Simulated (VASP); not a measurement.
# HgC4F6 (P-1) in VASP: single point with PBE

Aim: the single point of HgC4F6 with PBE.

All numbers are computed with VASP 6.6.1; they aren't measurements. Logs are shortened: lines on timing, memory, paths and dates and some standing lists are left out, and cuts for length are marked.

### 1 The cell of the first run

The typed cell holds 11 atoms: a = 5.378 Å, b = 6.226 Å, c = 6.958 Å, α = 102.38°, β = 109.37°, γ = 108.43°.

### 2 Single point, PBE

Contents of INCAR:

```
SYSTEM = HgC4F6
ALGO     = Normal         ! electronic algorithm
EDIFF    = 1E-6           ! SCF threshold, eV
ENCUT    = 700            ! plane-wave cutoff, eV
GGA      = PE             ! functional
GGA_COMPAT= .FALSE.      
ISIF     = 2              ! what is computed and relaxed
ISMEAR   = 0              ! smearing method
LASPH    = .TRUE.         ! aspherical terms in the spheres
LCHARG   = .FALSE.        ! write CHGCAR
LREAL    = .FALSE.        ! projectors in reciprocal space
LWAVE    = .FALSE.        ! write WAVECAR
NBANDS   = 50             ! bands
NELM     = 120            ! most SCF steps
PREC     = Accurate       ! precision mode
SIGMA    = 0.1            ! smearing width, eV
```

Contents of KPOINTS:

```
k-points
0
G
  4 4 4
  0 0 0
```

Contents of POSCAR:

```
HgC4F6
1.0
    5.3776933886     -0.0598174400     -0.0300476638
   -1.9015081538      5.9275715083      0.0976595846
   -2.3009417039     -2.4054945856      6.1102021127
Hg C F
1 4 6
Direct
    0.0000000000      0.0000000000      0.0000000000
    0.2041062012      0.1329042141      0.8182727469
    0.7958937988      0.8670957859      0.1817272531
    0.1847358027      0.3113251347      0.7446171742
    0.8152641973      0.6886748653      0.2553828258
    0.3739267663      0.0294324433      0.7653841000
    0.6260732337      0.9705675567      0.2346159000
    0.3157214879      0.3950396922      0.6273290175
    0.6842785121      0.6049603078      0.3726709825
    0.0258681195      0.4276800879      0.7802333097
    0.9741318805      0.5723199121      0.2197666903
```

Potentials or basis: VASP PAW PBE potentials, release 64 (Hg_sv_GW, C, F).

Started as:

```bash
$ cat potpaw_PBE.64/Hg_sv_GW/POTCAR potpaw_PBE.64/C/POTCAR potpaw_PBE.64/F/POTCAR > POTCAR
$ mpirun -np 1 vasp_std > vasp.out
```

OUTCAR:

```text
SYSTEM = HgC4F6
   EDIFF = 1E-6
   ENCUT = 700
   GGA = PE
   ISIF = 2
   ISMEAR = 0
   LASPH = .TRUE.
   LREAL = .FALSE.
   NELM = 120
   PREC = Accurate

 ion  position               nearest neighbor table
   1  0.000  0.000  0.000-   2 2.07   3 2.07
   2  0.204  0.133  0.818-   4 1.34   6 1.37   1 2.07
   3  0.796  0.867  0.182-   5 1.34   7 1.37   1 2.07
   4  0.185  0.311  0.745-   8 1.33  10 1.33   2 1.34
   5  0.815  0.689  0.255-   9 1.33  11 1.33   3 1.34
   6  0.374  0.029  0.765-   2 1.37
   7  0.626  0.971  0.235-   3 1.37
   8  0.316  0.395  0.627-   4 1.33
   9  0.684  0.605  0.373-   5 1.33
  10  0.026  0.428  0.780-   4 1.33
  11  0.974  0.572  0.220-   5 1.33

  LATTYP: Found a triclinic cell.
 ALAT       =     7.2465469318
 B/A-ratio  =     1.5795283629
 C/A-ratio  =     2.0061800645
 COS(alpha) =     0.0024536893
 COS(beta)  =     0.4629763785
 COS(gamma) =     0.8726569758

  Lattice vectors:

 A1 = (  -3.0767516847,   2.4653120256,  -6.0801544489)
 A2 = (  -4.9782598385,   8.3928835339,  -5.9824948643)
 A3 = (   3.0272063268,  -6.9843364054, -12.3856757308)

Analysis of symmetry for initial positions (statically):
=====================================================================
 Subroutine PRICEL returns:
 Original cell was already a primitive cell.

 Routine SETGRP: Setting up the symmetry group for a
 triclinic supercell.

 Subroutine GETGRP returns: Found  2 space group operations
 (whereof  2 operations were pure point group operations)
 out of a pool of  2 trial point group operations.

The static configuration has the point symmetry S_2 .

Analysis of symmetry for dynamics (positions and initial velocities):
=====================================================================
 Subroutine PRICEL returns:
 Original cell was already a primitive cell.

 Routine SETGRP: Setting up the symmetry group for a
 triclinic supercell.

 Subroutine GETGRP returns: Found  2 space group operations
 (whereof  2 operations were pure point group operations)
 out of a pool of  2 trial point group operations.

The dynamic configuration has the point symmetry S_2 .

 Subroutine INISYM returns: Found  2 space group operations
 (whereof  2 operations are pure point group operations),
 and found     1 'primitive' translations

----------------------------------------------------------------------------------------

                                     Primitive cell

  volume of cell :     194.8074

  direct lattice vectors                    reciprocal lattice vectors
     5.377693389 -0.059817440 -0.030047664     0.187126295  0.058487986  0.093492689
    -1.901508154  5.927571508  0.097659585     0.002247226  0.168318361  0.067110651
    -2.300941704 -2.405494586  6.110202113     0.000884299 -0.002402617  0.163047837

  length of vectors
     5.378110000  6.225863365  6.958110863     0.217204921  0.181217991  0.163067936

  position of ions in fractional coordinates (direct lattice)
     0.000000000  0.000000000  0.000000000
     0.204106201  0.132904214  0.818272747
     0.795893799  0.867095786  0.181727253
     0.184735803  0.311325135  0.744617174
     0.815264197  0.688674865  0.255382826
     0.373926766  0.029432443  0.765384100
     0.626073234  0.970567557  0.234615900
     0.315721488  0.395039692  0.627329018
     0.684278512  0.604960308  0.372670982
     0.025868119  0.427680088  0.780233310
     0.974131881  0.572319912  0.219766690

  ion indices of the primitive-cell ions
   primitive index   ion index
                 1           1
                 2           2
                 3           3
                 4           4
                 5           5
                 6           6
                 7           7
                 8           8
                 9           9
                10          10
                11          11

----------------------------------------------------------------------------------------

 KPOINTS: k-points

Automatic generation of k-mesh.
 Grid dimensions read from file:
 generate k-points for:    4    4    4

 Generating k-lattice:

  Cartesian coordinates                     Fractional coordinates (reciprocal lattice)
     0.046781574  0.014621996  0.023373172     0.250000000  0.000000000  0.000000000
     0.000561806  0.042079590  0.016777663     0.000000000  0.250000000  0.000000000
     0.000221075 -0.000600654  0.040761959     0.000000000 -0.000000000  0.250000000

  Length of vectors
     0.054301230  0.045304498  0.040766984

  Shift w.r.t. Gamma in fractional coordinates (k-lattice)
     0.000000000  0.000000000  0.000000000

 Subroutine IBZKPT returns following result:
 ===========================================

 Found     36 irreducible k-points:

 Following reciprocal coordinates:
            Coordinates               Weight
  0.000000  0.000000  0.000000      1.000000
  0.250000 -0.000000  0.000000      2.000000
  0.500000 -0.000000  0.000000      1.000000
 -0.000000  0.250000 -0.000000      2.000000
  0.250000  0.250000 -0.000000      2.000000
  0.500000  0.250000 -0.000000      2.000000
[... 16 lines left out ...]
  0.000000 -0.250000  0.250000      2.000000
  0.250000 -0.250000  0.250000      2.000000
 [... further k-points ...]
   k-points           NKPTS =     36   k-points in BZ     NKDIM =     36   number of bands    NBANDS=     50
   number of dos      NEDOS =    301   number of ions     NIONS =     11
   total plane-waves  NPLWV = 155520
   dimension x,y,z NGX =    48 NGY =   54 NGZ =   60
   dimension x,y,z NGXF=    96 NGYF=  108 NGZF=  120
   ions per type =               1   4   6
   NGX,Y,Z   is equivalent  to a cutoff of  14.84, 14.42, 14.34 a.u.
   NGXF,Y,Z  is equivalent  to a cutoff of  29.68, 28.84, 28.67 a.u.
 SYSTEM =  HgC4F6
   PREC   = accura    normal or accurate (medium, high low for compatibility)
   ISTART =      0    job   : 0-new  1-cont  2-samecut
   ICHARG =      2    charge: 1-file 2-atom 10-const
   ISPIN  =      1    spin polarized calculation?
   LNONCOLLINEAR =      F non collinear calculations
   LSORBIT =      F    spin-orbit coupling
   LASPH  =      T    aspherical Exc in radial PAW
   ENCUT  =  700.0 eV  51.45 Ry    7.17 a.u.  11.60 13.43 15.01*2*pi/ulx,y,z
   NELM   =    120;   NELMIN=  2; NELMDL= -5     # of ELM steps
   EDIFF  = 0.1E-05   stopping-criterion for ELM
   LREAL  =      F    real-space projection
   EDIFFG = 0.1E-04   stopping-criterion for IOM
   NSW    =      0    number of steps for IOM
   IBRION =     -1    ionic relax: 0-MD 1-quasi-New 2-CG
   NFREE  =      0    steps in history (QN), initial steepest desc. (CG)
   ISIF   =      2    stress and relaxation
   ISYM   =      2    0-nonsym 1-usesym 2-fastsym
   POTIM  = 0.5000    time-step for ionic-motion
   TEBEG  =    0.0;   TEEND  =   0.0 temperature during run
   PSTRESS=    0.0 pullay stress
   NELECT =      78.0000    total number of electrons
   NUPDOWN=      -1.0000    fix difference up-down
   EMIN   =  10.00;   EMAX   =-10.00  energy-range for DOS
   EFERMI =   0.00;   METHOD = LEGACY
   ISMEAR =     0;   SIGMA  =   0.10  broadening in eV -4-tet -1-fermi 0-gaus
   EFERMI_NEDOS =   21; number of points for ismear=-14 and -15
   IALGO  =     38    algorithm
   IMIX   =      4    mixing-type and parameters
     AMIX     =   0.40;   BMIX     =  1.00
     AMIX_MAG =   1.60;   BMIX_MAG =  1.00
  volume/ion in A,a.u.               =      17.71       119.51
  Fermi-wavevector in a.u.,A,eV,Ry     =   1.206622  2.280185 19.809221  1.455937
  Thomas-Fermi vector in A             =   2.342284
   LORBIT       =      0    0 simple, 1 ext, 2 COOP (PROOUT), +10 PAW based schemes
   GGA     = PE    functional components
   LHFCALC =     F    Hartree Fock is set to
   AEXX    =    0.0000 exact exchange contribution
   IVDW    =     0    specifies the selected vdW correction
   LEPSILON=     F    determine dielectric tensor
   LRPA    =     F    only Hartree local field effects (RPA)
 non-spin polarized calculation
 Gauss-broadening in eV      SIGMA  =   0.10
  energy-cutoff  :      700.00
  volume of cell :      194.81
 maximum number of plane-waves:      8218
 NGX is ok and might be reduce to    48

 number of electron      78.0000003 magnetization

 Free energy of the ion-electron system (eV)
  ---------------------------------------------------
  ext. energy  EPLUGINS =         0.00000000
  ---------------------------------------------------
  free energy    TOTEN  =       -56.76414681 eV

  energy without entropy =      -56.76414681  energy(sigma->0) =      -56.76414681

 E-fermi :  -0.2129     XC(G=0):  -7.5290

 val. band max:       -0.9876827154   @ k =   0.5000  -0.0000   0.5000
 cond. band min:       2.5838571395   @ k =   0.5000   0.5000  -0.0000
 fundamental gap:      3.5715398549
 Fermi energy:        -0.2128643097

 k-point     1 :       0.0000    0.0000    0.0000
  band No.  band energies     occupation
      1    -115.2616      2.00000
      2     -63.7424      2.00000
      3     -63.5360      2.00000
      4     -63.4855      2.00000
      5     -27.8607      2.00000
      6     -27.8306      2.00000
[... 42 lines left out ...]
     49       8.1022      0.00000
     50       8.7747      0.00000

 k-point     2 :       0.2500   -0.0000    0.0000
  band No.  band energies     occupation
      1    -115.2616      2.00000
      2     -63.7424      2.00000
      3     -63.5360      2.00000
      4     -63.4855      2.00000
      5     -27.8544      2.00000
      6     -27.8319      2.00000
[... 1158 lines left out ...]
 k-point    24 :       0.2500   -0.2500    0.2500
  band No.  band energies     occupation
      1    -115.2616      2.00000
      2     -63.7424      2.00000
      3     -63.5360      2.00000
      4     -63.4855      2.00000
      5     -27.8508      2.00000
      6     -27.8348      2.00000
[... 42 lines left out ...]
     49       8.0694      0.00000
     50       8.5636      0.00000

 [... further k-points ...]

------------------------ aborting loop because EDIFF is reached ----------------------------------------

  FORCE on cell =-STRESS in cart. coord.  units (eV):
  Direction    XX          YY          ZZ          XY          YZ          ZX
  --------------------------------------------------------------------------------------
  -------------------------------------------------------------------------------------
  Total        1.5686882      0.3861059      0.1824790     -0.3347442     -0.1108026     -0.7380000
  in kB       12.9015488      3.1754968      1.5007838     -2.7530768     -0.9112866     -6.0696208
  external PRESSURE =       5.8592765 kB  Pullay stress =       0.0000000 kB

 VOLUME and BASIS-vectors are now :
 -----------------------------------------------------------------------------
  energy-cutoff  :      700.00
  volume of cell :      194.81
      direct lattice vectors                 reciprocal lattice vectors
     5.377693389 -0.059817440 -0.030047664     0.187126295  0.058487986  0.093492689
    -1.901508154  5.927571508  0.097659585     0.002247226  0.168318361  0.067110651
    -2.300941704 -2.405494586  6.110202113     0.000884299 -0.002402617  0.163047837

 POSITION                                       TOTAL-FORCE (eV/Angst)
 -----------------------------------------------------------------------------------
      0.00000      0.00000      0.00000        -0.000000     -0.000000      0.000000
     -1.03790     -1.19276      5.00666        -0.290555      0.102254      0.084758
      2.21314      4.65502      1.17116         0.290555     -0.102254     -0.084758
     -1.31186      0.04318      4.57461         0.094707     -0.416674      0.113990
      2.48710      3.41908      1.60320        -0.094707      0.416674     -0.113990
      0.19379     -1.68903      4.66829         0.311283     -0.121599     -0.077810
      0.98145      5.15129      1.50952        -0.311283      0.121599      0.077810
     -0.49677      0.81370      3.86220         0.259622      0.246401     -0.216455
      1.67201      2.64856      2.31561        -0.259622     -0.246401      0.216455
     -2.46940      0.65671      4.80837        -0.366039      0.197928      0.086274
      3.64464      2.80555      1.36944         0.366039     -0.197928     -0.086274
 -----------------------------------------------------------------------------------
    total drift:                                0.000000      0.000000     -0.000000

  FREE ENERGIE OF THE ION-ELECTRON SYSTEM (eV)
  ---------------------------------------------------
  free  energy   TOTEN  =       -56.7641468135 eV

  energy  without entropy=      -56.7641468135  energy(sigma->0) =      -56.76414681
```

It took 6.7 min on 1 thread of Intel Xeon 6975P-C (Granite Rapids), shared host; peak memory 0.73 GiB.

What came out:

- Free energy: -56.7641 eV
- Pressure: 0.6 GPa
- Largest force: 0.442 eV/Å
- Band gap on the k mesh: 3.57 eV (least direct gap 3.82 eV)

Forces in eV/Å, atoms in the order of the input:
```
Hg   0.000  0.000  0.000
C   -0.291  0.102  0.085
C    0.291 -0.102 -0.085
C    0.095 -0.417  0.114
C   -0.095  0.417 -0.114
F    0.311 -0.122 -0.078
F   -0.311  0.122  0.078
F    0.260  0.246 -0.216
F   -0.260 -0.246  0.216
F   -0.366  0.198  0.086
F    0.366 -0.198 -0.086
```

Caveat: spin-orbit coupling is left out, which moves the levels of the heavy elements. A k mesh can miss the band edges.
